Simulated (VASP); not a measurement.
# TePb4S3 (Pm-3m) in VASP: relaxation of volume and atoms at fixed shape with LDA

Aim: the relaxation of volume and atoms at fixed shape of TePb4S3 with LDA.

All numbers are computed with VASP 6.6.1; they aren't measurements. Logs are shortened: lines on timing, memory, paths and dates and some standing lists are left out, and cuts for length are marked.

## (1) The cell of the first run

It takes space group Pm-3m (No. 221, cubic). The conventional cell has a = 6.062 Å, b = 6.062 Å, c = 6.062 Å, α = 90.00°, β = 90.00°, γ = 90.00°. Within 4.0 Å of S (site symmetry 4/mmm) lie 6 Pb at 3.03 Å. Te (site symmetry m-3m) has 6 Pb at 3.03 Å within 4.0 Å. Within 4.0 Å of Pb (site symmetry 4/mmm) lie 4 S at 3.03 Å and 2 Te at 3.03 Å. Pb (site symmetry m-3m) has 6 S at 3.03 Å within 4.0 Å.

## (2) Relaxation of volume and atoms at fixed shape, LDA

INCAR

```
SYSTEM = TePb4S3
  PREC = Accurate
  ENCUT = 500
  EDIFF = 1E-7
  ISMEAR = -1
  SIGMA = 0.02
  LREAL = .FALSE.
  LASPH = .TRUE.
  NELM = 120
  ALGO = Normal
  ISIF = 8
  LWAVE = .FALSE.
  LCHARG = .FALSE.
  IBRION = 2
  NSW = 50
  EDIFFG = -0.03
  GGA_COMPAT = .FALSE.
  NELMIN = 4
```

KPOINTS

```
regular mesh
0
G
  4 4 4
  0 0 0
```

POSCAR

```
TePb4S3
1.0
    6.0625000000      0.0000000000      0.0000000000
    0.0000000000      6.0625000000      0.0000000000
    0.0000000000      0.0000000000      6.0625000000
S Te Pb
3 1 4
Direct
    0.0000000000      0.0000000000      0.0000000000
    0.0000000000      0.5000000000      0.5000000000
    0.5000000000      0.0000000000      0.5000000000
    0.5000000000      0.5000000000      0.0000000000
    0.5000000000      0.5000000000      0.5000000000
    0.0000000000      0.0000000000      0.5000000000
    0.0000000000      0.5000000000      0.0000000000
    0.5000000000      0.0000000000      0.0000000000
```

Potentials or basis: VASP PAW LDA potentials, release 64 (S, Te, Pb_d).

Started as:

```sh
cat potpaw_LDA.64/S/POTCAR potpaw_LDA.64/Te/POTCAR potpaw_LDA.64/Pb_d/POTCAR > POTCAR
mpirun -np 1 vasp_std > vasp.out
```

OUTCAR:

```text
SYSTEM = TePb4S3
   PREC = Accurate
   ENCUT = 500
   EDIFF = 1E-7
   ISMEAR = -1
   LREAL = .FALSE.
   LASPH = .TRUE.
   NELM = 120
   ISIF = 8
   IBRION = 2
   NSW = 50
   EDIFFG = -0.03
   NELMIN = 4

 ion  position               nearest neighbor table
   1  0.000  0.000  0.000-   6 3.03   7 3.03   8 3.03   6 3.03   7 3.03   8 3.03
   2  0.000  0.500  0.500-   5 3.03   6 3.03   7 3.03   7 3.03   6 3.03   5 3.03
   3  0.500  0.000  0.500-   5 3.03   6 3.03   8 3.03   8 3.03   5 3.03   6 3.03
   4  0.500  0.500  0.000-   5 3.03   7 3.03   8 3.03   5 3.03   8 3.03   7 3.03
   5  0.500  0.500  0.500-   2 3.03   3 3.03   4 3.03   4 3.03   3 3.03   2 3.03
   6  0.000  0.000  0.500-   1 3.03   2 3.03   3 3.03   1 3.03   2 3.03   3 3.03
   7  0.000  0.500  0.000-   1 3.03   2 3.03   4 3.03   2 3.03   1 3.03   4 3.03
   8  0.500  0.000  0.000-   1 3.03   3 3.03   4 3.03   3 3.03   4 3.03   1 3.03

  LATTYP: Found a simple cubic cell.
 ALAT       =     6.0625000000

  Lattice vectors:

 A1 = (   6.0625000000,   0.0000000000,   0.0000000000)
 A2 = (   0.0000000000,   6.0625000000,   0.0000000000)
 A3 = (   0.0000000000,   0.0000000000,   6.0625000000)

Analysis of symmetry for initial positions (statically):
=====================================================================
 Subroutine PRICEL returns:
 Original cell was already a primitive cell.

 Routine SETGRP: Setting up the symmetry group for a
 simple cubic supercell.

 Subroutine GETGRP returns: Found 48 space group operations
 (whereof 16 operations were pure point group operations)
 out of a pool of 48 trial point group operations.

The static configuration has the point symmetry D_4h.
 The point group associated with its full space group is O_h .

Analysis of symmetry for dynamics (positions and initial velocities):
=====================================================================
 Subroutine PRICEL returns:
 Original cell was already a primitive cell.

 Routine SETGRP: Setting up the symmetry group for a
 simple cubic supercell.

 Subroutine GETGRP returns: Found 48 space group operations
 (whereof 16 operations were pure point group operations)
 out of a pool of 48 trial point group operations.

The dynamic configuration has the point symmetry D_4h.
 The point group associated with its full space group is O_h .

 Subroutine INISYM returns: Found 48 space group operations
 (whereof 16 operations are pure point group operations),
 and found     1 'primitive' translations

----------------------------------------------------------------------------------------

                                     Primitive cell

  volume of cell :     222.8206

  direct lattice vectors                    reciprocal lattice vectors
     6.062500000  0.000000000  0.000000000     0.164948454  0.000000000  0.000000000
     0.000000000  6.062500000  0.000000000     0.000000000  0.164948454  0.000000000
     0.000000000  0.000000000  6.062500000     0.000000000  0.000000000  0.164948454

  length of vectors
     6.062500000  6.062500000  6.062500000     0.164948454  0.164948454  0.164948454

  position of ions in fractional coordinates (direct lattice)
     0.000000000  0.000000000  0.000000000
     0.000000000  0.500000000  0.500000000
     0.500000000  0.000000000  0.500000000
     0.500000000  0.500000000  0.000000000
     0.500000000  0.500000000  0.500000000
     0.000000000  0.000000000  0.500000000
     0.000000000  0.500000000  0.000000000
     0.500000000  0.000000000  0.000000000

  ion indices of the primitive-cell ions
   primitive index   ion index
                 1           1
                 2           2
                 3           3
                 4           4
                 5           5
                 6           6
                 7           7
                 8           8

----------------------------------------------------------------------------------------

 KPOINTS: regular mesh

Automatic generation of k-mesh.
 Grid dimensions read from file:
 generate k-points for:    4    4    4

 Generating k-lattice:

  Cartesian coordinates                     Fractional coordinates (reciprocal lattice)
     0.041237113  0.000000000  0.000000000     0.250000000  0.000000000  0.000000000
     0.000000000  0.041237113  0.000000000     0.000000000  0.250000000  0.000000000
     0.000000000  0.000000000  0.041237113     0.000000000  0.000000000  0.250000000

  Length of vectors
     0.041237113  0.041237113  0.041237113

  Shift w.r.t. Gamma in fractional coordinates (k-lattice)
     0.000000000  0.000000000  0.000000000

 Subroutine IBZKPT returns following result:
 ===========================================

 Found     10 irreducible k-points:

 Following reciprocal coordinates:
            Coordinates               Weight
  0.000000  0.000000  0.000000      1.000000
  0.250000  0.000000  0.000000      6.000000
  0.500000  0.000000  0.000000      3.000000
  0.250000  0.250000  0.000000     12.000000
  0.500000  0.250000  0.000000     12.000000
  0.500000  0.500000  0.000000      3.000000
  0.250000  0.250000  0.250000      8.000000
  0.500000  0.250000  0.250000     12.000000
  0.500000  0.500000  0.250000      6.000000
  0.500000  0.500000  0.500000      1.000000
   k-points           NKPTS =     10   k-points in BZ     NKDIM =     10   number of bands    NBANDS=     48
   number of dos      NEDOS =    301   number of ions     NIONS =      8
   total plane-waves  NPLWV = 110592
   dimension x,y,z NGX =    48 NGY =   48 NGZ =   48
   dimension x,y,z NGXF=    96 NGYF=   96 NGZF=   96
   ions per type =               3   1   4
   NGX,Y,Z   is equivalent  to a cutoff of  13.16, 13.16, 13.16 a.u.
   NGXF,Y,Z  is equivalent  to a cutoff of  26.33, 26.33, 26.33 a.u.
 SYSTEM =  TePb4S3
   PREC   = accura    normal or accurate (medium, high low for compatibility)
   ISTART =      0    job   : 0-new  1-cont  2-samecut
   ICHARG =      2    charge: 1-file 2-atom 10-const
   ISPIN  =      1    spin polarized calculation?
   LNONCOLLINEAR =      F non collinear calculations
   LSORBIT =      F    spin-orbit coupling
   LASPH  =      T    aspherical Exc in radial PAW
   ENCUT  =  500.0 eV  36.75 Ry    6.06 a.u.  11.05 11.05 11.05*2*pi/ulx,y,z
   NELM   =    120;   NELMIN=  4; NELMDL= -5     # of ELM steps
   EDIFF  = 0.1E-06   stopping-criterion for ELM
   LREAL  =      F    real-space projection
   EDIFFG = -.3E-01   stopping-criterion for IOM
   NSW    =     50    number of steps for IOM
   IBRION =      2    ionic relax: 0-MD 1-quasi-New 2-CG
   NFREE  =      1    steps in history (QN), initial steepest desc. (CG)
   ISIF   =      8    stress and relaxation
   ISYM   =      2    0-nonsym 1-usesym 2-fastsym
   POTIM  = 0.5000    time-step for ionic-motion
   TEBEG  =    0.0;   TEEND  =   0.0 temperature during run
   PSTRESS=    0.0 pullay stress
   NELECT =      80.0000    total number of electrons
   NUPDOWN=      -1.0000    fix difference up-down
   EMIN   =  10.00;   EMAX   =-10.00  energy-range for DOS
   EFERMI =   0.00;   METHOD = LEGACY
   ISMEAR =    -1;   SIGMA  =   0.02  broadening in eV -4-tet -1-fermi 0-gaus
   EFERMI_NEDOS =   21; number of points for ismear=-14 and -15
   IALGO  =     38    algorithm
   IMIX   =      4    mixing-type and parameters
     AMIX     =   0.40;   BMIX     =  1.00
     AMIX_MAG =   1.60;   BMIX_MAG =  1.00
  volume/ion in A,a.u.               =      27.85       187.96
  Fermi-wavevector in a.u.,A,eV,Ry     =   1.163554  2.198798 18.420344  1.353857
  Thomas-Fermi vector in A             =   2.300102
   LORBIT       =      0    0 simple, 1 ext, 2 COOP (PROOUT), +10 PAW based schemes
   GGA     = CA    functional components
   LHFCALC =     F    Hartree Fock is set to
   AEXX    =    0.0000 exact exchange contribution
   IVDW    =     0    specifies the selected vdW correction
   LEPSILON=     F    determine dielectric tensor
   LRPA    =     F    only Hartree local field effects (RPA)
 conjugate gradient relaxation of ions
 non-spin polarized calculation
  energy-cutoff  :      500.00
  volume of cell :      222.82
 maximum number of plane-waves:      5695
 NGX is ok and might be reduce to    48

--------------------------------------- Ionic step        1  -------------------------------------------

 number of electron      80.0000012 magnetization

 Free energy of the ion-electron system (eV)
  ---------------------------------------------------
  ext. energy  EPLUGINS =         0.00000000
  ---------------------------------------------------
  free energy    TOTEN  =       -38.08409972 eV

  energy without entropy =      -38.08276402  energy(sigma->0) =      -38.08343187

 E-fermi :   5.7123     XC(G=0):  -9.9171

 val. band max:        5.6714043552   @ k =   0.5000   0.5000   0.5000
 cond. band min:       5.7531578095   @ k =   0.5000   0.5000   0.5000
 fundamental gap:      0.0817534543
 Fermi energy:         5.7122811137

 k-point     1 :       0.0000    0.0000    0.0000
  band No.  band energies     occupation
      1     -11.3813      2.00000
      2     -11.2604      2.00000
      3     -11.2604      2.00000
      4     -11.2029      2.00000
      5     -11.2029      2.00000
      6     -11.2029      2.00000
[... 580 lines left out ...]
  energy  without entropy=      -38.1158219593  energy(sigma->0) =      -38.11584571

--------------------------------------- Ionic step        3  -------------------------------------------

 number of electron      80.0000018 magnetization

 Free energy of the ion-electron system (eV)
  ---------------------------------------------------
  ext. energy  EPLUGINS =         0.00000000
  ---------------------------------------------------
  free energy    TOTEN  =       -38.12121916 eV

  energy without entropy =      -38.12108515  energy(sigma->0) =      -38.12115216

 E-fermi :   6.1072     XC(G=0): -10.0589

 val. band max:        6.0043255255   @ k =   0.5000   0.5000   0.5000
 cond. band min:       6.2099988190   @ k =   0.5000   0.5000   0.5000
 fundamental gap:      0.2056732935
 Fermi energy:         6.1071671772

 k-point     1 :       0.0000    0.0000    0.0000
  band No.  band energies     occupation
      1     -11.0591      2.00000
      2     -10.9176      2.00000
      3     -10.9176      2.00000
      4     -10.8499      2.00000
      5     -10.8499      2.00000
      6     -10.8499      2.00000
[... 534 lines left out ...]
  FREE ENERGIE OF THE ION-ELECTRON SYSTEM (eV)
  ---------------------------------------------------
  free  energy   TOTEN  =       -38.1212191646 eV

  energy  without entropy=      -38.1210851486  energy(sigma->0) =      -38.12115216

 reached required accuracy - stopping structural energy minimisation
```

It took 4.9 min on 1 thread of Oxide Virtual Turin-like, shared host; peak memory 0.28 GiB.

What came out:

```yaml
Free_energy: -38.1212 eV
Relaxed_volume: 27.00 Å³/atom
Relaxed_cell: a = 6.000 Å, b = 6.000 Å, c = 6.000 Å, α = 90.00°, β = 90.00°, γ = 90.00°
Space_group_after_relaxing_to_0.1_Å: Pm-3m (No. 221)
Energy_gained_by_relaxing: 4.6 meV/atom
Ionic_steps: 3
Pressure_after_relaxing: 0.0 GPa
Band_gap_on_the_k_mesh: 0.21 eV
```

Step by step:
```tsv
step	energy change (eV)	largest force (eV/Å)	pressure (GPa)	volume (Å³)
1	0.0000	0.0000	-1.68	222.82
2	-0.0318	0.0000	0.70	213.51
3	-0.0371	0.0000	0.00	215.98
```

Final structure:
```
S Te Pb
1.0
     5.99986    0.00000    0.00000
     0.00000    5.99986    0.00000
     0.00000    0.00000    5.99986
S Te Pb
3 1 4
Direct
  0.00000 0.00000 0.00000
  0.00000 0.50000 0.50000
  0.50000 0.00000 0.50000
  0.50000 0.50000 0.00000
  0.50000 0.50000 0.50000
  0.00000 0.00000 0.50000
  0.00000 0.50000 0.00000
  0.50000 0.00000 0.00000
```

Caveat: spin-orbit coupling is left out, which moves the levels of the heavy elements. A k mesh can miss the band edges.
